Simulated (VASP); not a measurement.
# Li (Im-3m) in VASP: further runs, part 2 of 2

VASP 6.6.1. Earlier steps stand in the parts before.

## (3) Relaxation of cell and atoms, PBEsol

This run uses another cell than the first one, of 21.62 Å³/atom.

Contents of INCAR:

```
ALGO = Normal
EDIFF = 1E-7
EDIFFG = -0.03
ENCUT = 750
GGA = PS
GGA_COMPAT = False
IBRION = 2
ISIF = 3
ISMEAR = -1
LASPH = True
LCHARG = False
LREAL = False
LWAVE = False
NELM = 120
NELMIN = 4
NSW = 80
PREC = Accurate
SIGMA = 0.05
```

Contents of KPOINTS:

```
k-points
0
Gamma
  6 6 6
```

Contents of POSCAR:

```
Li
1.0
    3.5100000000      0.0000000000      0.0000000000
    0.0000000000      3.5100000000      0.0000000000
    0.0000000000      0.0000000000      3.5100000000
Li
2
Direct
    0.0000000000      0.0000000000      0.0000000000
    0.5000000000      0.5000000000      0.5000000000
```

Potentials or basis: VASP PAW PBE potentials, release 64 (Li_sv).

Command:

```console
> cat potpaw_PBE.64/Li_sv/POTCAR > POTCAR
> mpirun -np 1 vasp_std > vasp.out
```

OUTCAR:

```text
EDIFF = 1E-7
   EDIFFG = -0.03
   ENCUT = 750
   GGA = PS
   IBRION = 2
   ISIF = 3
   ISMEAR = -1
   LASPH = True
   LREAL = False
   NELM = 120
   NELMIN = 4
   NSW = 80
   PREC = Accurate

 ion  position               nearest neighbor table
   1  0.000  0.000  0.000-
   2  0.500  0.500  0.500-

  LATTYP: Found a simple cubic cell.
 ALAT       =     3.5100000000

  Lattice vectors:

 A1 = (   3.5100000000,   0.0000000000,   0.0000000000)
 A2 = (   0.0000000000,   3.5100000000,   0.0000000000)
 A3 = (   0.0000000000,   0.0000000000,   3.5100000000)

Analysis of symmetry for initial positions (statically):
=====================================================================
 Subroutine PRICEL returns following result:

  LATTYP: Found a body centered cubic cell.
 ALAT       =     3.5100000000

  Lattice vectors:

 A1 = (   1.7550000000,   1.7550000000,  -1.7550000000)
 A2 = (  -1.7550000000,   1.7550000000,   1.7550000000)
 A3 = (   1.7550000000,  -1.7550000000,   1.7550000000)

   2 primitive cells build up your supercell.

 Routine SETGRP: Setting up the symmetry group for a
 simple cubic supercell.

 Subroutine GETGRP returns: Found 48 space group operations
 (whereof 48 operations were pure point group operations)
 out of a pool of 48 trial point group operations.

The static configuration has the point symmetry O_h .

Analysis of symmetry for dynamics (positions and initial velocities):
=====================================================================
 Subroutine PRICEL returns following result:

  LATTYP: Found a body centered cubic cell.
 ALAT       =     3.5100000000

  Lattice vectors:

 A1 = (   1.7550000000,   1.7550000000,  -1.7550000000)
 A2 = (  -1.7550000000,   1.7550000000,   1.7550000000)
[... 108 lines left out ...]
   IBRION =      2    ionic relax: 0-MD 1-quasi-New 2-CG
   NFREE  =      1    steps in history (QN), initial steepest desc. (CG)
   ISIF   =      3    stress and relaxation
   ISYM   =      2    0-nonsym 1-usesym 2-fastsym
   POTIM  = 0.5000    time-step for ionic-motion
   TEBEG  =    0.0;   TEEND  =   0.0 temperature during run
   PSTRESS=    0.0 pullay stress
   NELECT =       6.0000    total number of electrons
   NUPDOWN=      -1.0000    fix difference up-down
   EMIN   =  10.00;   EMAX   =-10.00  energy-range for DOS
   EFERMI =   0.00;   METHOD = LEGACY
   ISMEAR =    -1;   SIGMA  =   0.05  broadening in eV -4-tet -1-fermi 0-gaus
   EFERMI_NEDOS =   21; number of points for ismear=-14 and -15
   IALGO  =     38    algorithm
   IMIX   =      4    mixing-type and parameters
     AMIX     =   0.40;   BMIX     =  1.00
     AMIX_MAG =   1.60;   BMIX_MAG =  1.00
  volume/ion in A,a.u.               =      21.62       145.91
  Fermi-wavevector in a.u.,A,eV,Ry     =   0.847523  1.601586  9.772999  0.718295
  Thomas-Fermi vector in A             =   1.963042
   LORBIT       =      0    0 simple, 1 ext, 2 COOP (PROOUT), +10 PAW based schemes
   GGA     = PS    functional components
   LHFCALC =     F    Hartree Fock is set to
   AEXX    =    0.0000 exact exchange contribution
   IVDW    =     0    specifies the selected vdW correction
   LEPSILON=     F    determine dielectric tensor
   LRPA    =     F    only Hartree local field effects (RPA)
 conjugate gradient relaxation of ions
 non-spin polarized calculation
  energy-cutoff  :      750.00
  volume of cell :       43.24
 maximum number of plane-waves:      2040
 NGX is ok and might be reduce to    32

--------------------------------------- Ionic step        1  -------------------------------------------

 number of electron       5.9999997 magnetization

 Free energy of the ion-electron system (eV)
  ---------------------------------------------------
  ext. energy  EPLUGINS =         0.00000000
  ---------------------------------------------------
  free energy    TOTEN  =        -3.93438152 eV

  energy without entropy =       -3.92065876  energy(sigma->0) =       -3.92752014

------------------------ aborting loop because EDIFF is reached ----------------------------------------

  FORCE on cell =-STRESS in cart. coord.  units (eV):
  Direction    XX          YY          ZZ          XY          YZ          ZX
  --------------------------------------------------------------------------------------
  -------------------------------------------------------------------------------------
  Total       -0.2539866     -0.2539866     -0.2539866      0.0000000     -0.0000000      0.0000000
  in kB       -9.4102251     -9.4102251     -9.4102251      0.0000000     -0.0000000      0.0000000
  external PRESSURE =      -9.4102251 kB  Pullay stress =       0.0000000 kB
[... 59 lines left out ...]
--------------------------------------- Ionic step        3  -------------------------------------------

 number of electron       6.0000007 magnetization

 Free energy of the ion-electron system (eV)
  ---------------------------------------------------
  ext. energy  EPLUGINS =         0.00000000
  ---------------------------------------------------
  free energy    TOTEN  =        -3.94373407 eV

  energy without entropy =       -3.93010913  energy(sigma->0) =       -3.93692160

 E-fermi :   0.6090     XC(G=0):  -7.0205

 val. band max:        0.3628144035   @ k =   0.5000   0.3333   0.0000
 cond. band min:       0.6577337480   @ k =   0.5000   0.3333   0.1667
 fundamental gap:      0.2949193446
 Fermi energy:         0.6089851100

 k-point     1 :       0.0000    0.0000    0.0000
  band No.  band energies     occupation
      1     -45.2729      2.00000
      2     -45.2384      2.00000
      3      -2.9393      2.00000
      4       6.1588      0.00000
      5       6.1588      0.00000
      6       6.1588      0.00000
      7       8.3996      0.00000
[... 217 lines left out ...]
  FREE ENERGIE OF THE ION-ELECTRON SYSTEM (eV)
  ---------------------------------------------------
  free  energy   TOTEN  =        -3.9437340724 eV

  energy  without entropy=       -3.9301091259  energy(sigma->0) =       -3.93692160

 reached required accuracy - stopping structural energy minimisation
```

Run time: 8.8 s. Hardware: 1 thread of Intel Xeon 8481C, shared host; peak memory 0.17 GiB.

What came out:

```
Free energy                           : -3.9437 eV
Relaxed volume                        : 20.25 Å³/atom
Relaxed cell                          : a = 3.434 Å, b = 3.434 Å, c = 3.434 Å, α = 90.00°, β = 90.00°, γ = 90.00°
Space group after relaxing (to 0.1 Å) : Im-3m (No. 229)
Energy gained by relaxing             : 4.7 meV/atom
Ionic steps                           : 3
Pressure after relaxing               : -0.1 GPa
Band gap on the k mesh                : zero (bands 3 and 4 overlap by 4.54 eV)
```

The path:
```
step  energy change (eV)  largest force (eV/Å)  pressure (GPa)  volume (Å³)
   1              0.0000                0.0000           -0.94        43.24
   2             -0.0041                0.0000           -0.73        42.45
   3             -0.0094                0.0000           -0.11        40.49
```

Final structure:
```
Li
1.0
     3.43399    0.00000    0.00000
     0.00000    3.43399    0.00000
     0.00000    0.00000    3.43399
Li
2
Direct
  0.00000 0.00000 0.00000
  0.50000 0.50000 0.50000
```

Levels at points of the mesh, in eV from the Fermi level:
```tsv
k point	band 1	band 2	band 3	band 4	band 5	band 6	band 7
(0.00, 0.00, 0.00)	-45.88	-45.85	-3.55	5.55	5.55	5.55	7.79
(0.50, 0.00, 0.00)	-45.86	-45.86	-1.13	-1.13	8.57	8.57	8.57
(0.50, 0.50, 0.00)	-45.86	-45.86	0.26	0.26	3.28	3.28	10.41
(0.50, 0.50, 0.50)	-45.86	-45.86	3.40	3.40	3.40	3.40	3.40
```

Caveat: the PAW data sets were made with another functional, which shifts forces and pressure a little.

The gap in the log of VASP goes by the Fermi energy; the results here count the filled bands.